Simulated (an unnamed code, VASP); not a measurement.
K2As3 in VASP and in the unnamed code

File INCAR:

```
PREC = Accurate ; ENCUT = 600
EDIFF = 1E-6 ; ISMEAR = 0
SIGMA = 0.1 ; LREAL = False
LASPH = True ; NELM = 80
ALGO = Normal ; ISIF = 3
LWAVE = False ; LCHARG = False
GGA = PE ; IBRION = 2
NSW = 90 ; EDIFFG = -0.04
```

Contents of KPOINTS:

```
regular mesh
0
Gamma
  6 6 4
```

File POSCAR:

```
K2As3
1.0
    4.6177653564      0.0000000000      0.0000000000
   -2.3088826782      3.9991021073      0.0000000000
    0.0000000000      0.0000000000      7.1844928006
K As
2 3
Direct
    0.3333333333      0.6666666667      0.2450000000
    0.6666666667      0.3333333333      0.7550000000
    0.0000000000      0.0000000000      0.0000000000
    0.3333333333      0.6666666667      0.6450000000
    0.6666666667      0.3333333333      0.3550000000
```

Input for the unnamed code:

```yaml
crystal:
  lattice:
    - [4.6177653564, 0.0, 0.0]
    - [-2.3088826782, 3.9991021073, 0.0]
    - [0.0, 0.0, 7.1844928006]
  atoms:
    - { symbol: K, position: [0.3333333333, 0.6666666667, 0.245] }
    - { symbol: K, position: [0.6666666667, 0.3333333333, 0.755] }
    - { symbol: As, position: [0.0, 0.0, 0.0] }
    - { symbol: As, position: [0.3333333333, 0.6666666667, 0.645] }
    - { symbol: As, position: [0.6666666667, 0.3333333333, 0.355] }
basis:
  ecutwfc: 420
kpoints:
  mp_grid: { grid: [6, 6, 4] }
hamiltonian:
  xc: pbe
scf:
  occupations: { method: gaussian, width: 0.1 }
  lower_state_search: "off"
output:
  forces: true
  stress: true
  eigenvalues: true
relax:
  adjacent_minimum: "off"
  f_tol: 0.04
  max_steps: 70
  cell: { stress_tol: 0.4 }
```

Alike in both runs: task relaxation of cell and atoms; functional PBE; k mesh 6 × 6 × 4; occupations gaussian, width 0.1 eV; no spin polarisation.

|  | VASP | unnamed code |
| --- | --- | --- |
| version | VASP 6.6.1 | unnamed code |
| potentials or method | VASP PAW PBE potentials, release 64 (K_sv, As) | scalar-relativistic, plane waves, PAW |
| plane-wave cutoff (eV) | 600 | 420 |
| valence electrons in the cell | 33 | 63 |

```tsv
	VASP	unnamed code	unnamed code less VASP
gap on the k mesh at the Fermi level, each at its own relaxed structure (eV)	none	none	-
relaxed volume (Å³/atom)	33.35	30.70	-2.655
relaxed length of the cell vector where the two differ most in proportion (Å)	12.698	11.498	-1.2001
```

A gap of «none» marks a metal or a gap that the smearing closes. One of these differences is far larger than is usual between the two programs; its cause wasn't traced. VASP's potentials hold 33 valence electrons a cell and the unnamed code's 63, so a difference there can come from the potentials and not from the codes.

Noted on VASP's run: the volume moved by over 15 %.

Cost of the runs:

- unnamed code: 210 s of wall time on 1 thread of an Arm Neoverse V2, started by `dft run input.yaml --threads 1 --pin off --max-ram 2560MiB --backend cpu --events-out ev --progress --plain --runs-dir out`.

Each run was timed once on a shared host, so it is rough. The unnamed code's time covers its whole relaxation, of 23 steps. The unnamed code was a development build. These times show the scale of the cost.
